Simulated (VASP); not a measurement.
**BN: single point with PBE**

The system is BN.

```
B N
1.0
     7.46503    0.00000    0.00000
    -3.73252    6.46491    0.00000
     0.00000    0.00000    6.49548
B N
18 18
Cartesian
  0.0010 1.4361 1.6239
  1.2432 0.7189 4.8716
  -1.2432 3.5911 1.6239
  -0.0010 2.8738 4.8716
  -2.4874 5.7460 1.6239
  -1.2451 5.0288 4.8716
  2.4893 1.4361 1.6239
  3.7316 0.7189 4.8716
  1.2451 3.5911 1.6239
  2.4874 2.8738 4.8716
  0.0010 5.7460 1.6239
  1.2432 5.0288 4.8716
  4.9776 1.4361 1.6239
  6.2199 0.7189 4.8716
  3.7335 3.5911 1.6239
  4.9757 2.8738 4.8716
  2.4893 5.7460 1.6239
  3.7316 5.0288 4.8716
  0.0033 1.4347 4.8716
  1.2409 0.7202 1.6239
  -1.2409 3.5897 4.8716
  -0.0033 2.8752 1.6239
  -2.4850 5.7447 4.8716
  -1.2475 5.0302 1.6239
  2.4917 1.4347 4.8716
  3.7292 0.7202 1.6239
  1.2475 3.5897 4.8716
  2.4850 2.8752 1.6239
  0.0033 5.7447 4.8716
  1.2409 5.0302 1.6239
  4.9800 1.4347 4.8716
  6.2175 0.7202 1.6239
  3.7358 3.5897 4.8716
  4.9734 2.8752 1.6239
  2.4917 5.7447 4.8716
  3.7292 5.0302 1.6239
```

```json
{
  "Program": "VASP 6.6.1",
  "Task": "single point",
  "Functional": "PBE",
  "Potentials or basis": "VASP PAW PBE potentials, release 64 (B, N)",
  "Cutoff": "600 eV",
  "k mesh": "1 × 1 × 1",
  "Occupations": "fermi-dirac, width 0.01 eV",
  "Spin": "no spin polarisation",
  "Dipole correction": "no",
  "Further INCAR settings": "LREAL = Auto; ALGO = Normal; EDIFF = 1e-06; NBANDS = 96"
}
```

The pressure is 9.1 GPa and the largest force is 0.221 eV/Å. The band gap on the k mesh is 4.97 eV.

Forces in eV/Å, atoms in the order of the input:
```
B   -0.187  0.108  0.000
B    0.187 -0.108  0.000
B   -0.187  0.108  0.000
B    0.187 -0.108  0.000
B   -0.187  0.108  0.000
B    0.187 -0.108  0.000
B   -0.187  0.108  0.000
B    0.187 -0.108  0.000
B   -0.187  0.108  0.000
B    0.187 -0.108  0.000
B   -0.187  0.108  0.000
B    0.187 -0.108  0.000
B   -0.187  0.108  0.000
B    0.187 -0.108  0.000
B   -0.187  0.108  0.000
B    0.187 -0.108  0.000
B   -0.187  0.108  0.000
B    0.187 -0.108  0.000
N   -0.192  0.111  0.000
N    0.192 -0.111  0.000
N   -0.192  0.111  0.000
N    0.192 -0.111  0.000
N   -0.192  0.111  0.000
N    0.192 -0.111  0.000
N   -0.192  0.111  0.000
N    0.192 -0.111  0.000
N   -0.192  0.111  0.000
N    0.192 -0.111  0.000
N   -0.192  0.111  0.000
N    0.192 -0.111  0.000
N   -0.192  0.111  0.000
N    0.192 -0.111  0.000
N   -0.192  0.111  0.000
N    0.192 -0.111  0.000
N   -0.192  0.111  0.000
N    0.192 -0.111  0.000
```

Stress tensor (GPa, compression positive):
```
10.95 -0.53  0.00
-0.53 10.34  0.00
 0.00  0.00  6.04
```

Levels at points of the mesh, in eV from the valence-band top:
| k point | band 69 | band 70 | band 71 | band 72 | band 73 | band 74 | band 75 | band 76 |
| --- | --- | --- | --- | --- | --- | --- | --- | --- |
| (0.00, 0.00, 0.00) | -0.02 | -0.02 | 0.00 | 0.00 | 4.97 | 4.97 | 5.00 | 5.00 |

Run time: 95 s on 1 thread of Intel Xeon 8481C, with other jobs on the host, peak memory 0.42 GiB.

Caveat: the k points lie up to 0.97 Å⁻¹ apart; this functional lacks dispersion, which binds layers or chains, so the pressure and a relaxed spacing across them are unreliable. A k mesh can miss the band edges.
